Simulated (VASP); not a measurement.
Input of a VASP 6.6.1 run:

Contents of INCAR:

```
SYSTEM = HgTe
ALGO     = Normal         ! electronic algorithm
EDIFF    = 1E-6           ! SCF threshold, eV
ENCUT    = 500            ! plane-wave cutoff, eV
GGA      = PE             ! functional
GGA_COMPAT= .FALSE.      
ISIF     = 2              ! what is computed and relaxed
ISMEAR   = 0              ! smearing method
LASPH    = .TRUE.         ! aspherical terms in the spheres
LCHARG   = .FALSE.        ! write CHGCAR
LREAL    = .FALSE.        ! projectors in reciprocal space
LWAVE    = .FALSE.        ! write WAVECAR
NBANDS   = 16             ! bands
NELM     = 120            ! most SCF steps
PREC     = Accurate       ! precision mode
SIGMA    = 0.1            ! smearing width, eV
```

File KPOINTS:

```
k-points
0
G
  12 12 12
  0 0 0
```

The input POSCAR:

```
HgTe
1.0
    0.0000000000      3.3587196102      3.3587196102
    3.3587196102      0.0000000000      3.3587196102
    3.3587196102      3.3587196102      0.0000000000
Hg Te
1 1
Direct
    0.0000000000      0.0000000000      0.0000000000
    0.2500000000      0.2500000000      0.2500000000
```

Potentials or basis: VASP PAW PBE potentials, release 64 (Hg, Te).

Run with:

```sh
$ cat potpaw_PBE.64/Hg/POTCAR potpaw_PBE.64/Te/POTCAR > POTCAR
$ mpirun -np 1 vasp_std > vasp.out
```

(1) Estimate the pressure.

(2) What does it give for the band gap on the k mesh?

## Answers

(1) -0.9 GPa.

(2) zero (filled and empty bands touch).

Caveat: semilocal functionals underestimate gaps, and a narrow one can read as zero; spin-orbit coupling is left out, which moves the levels of the heavy elements.

The PBE single point behind this (2 atoms in its input) took 43 s of wall time on one MPI rank of Intel Xeon 8481C. The host was shared with other jobs, which can slow a run.
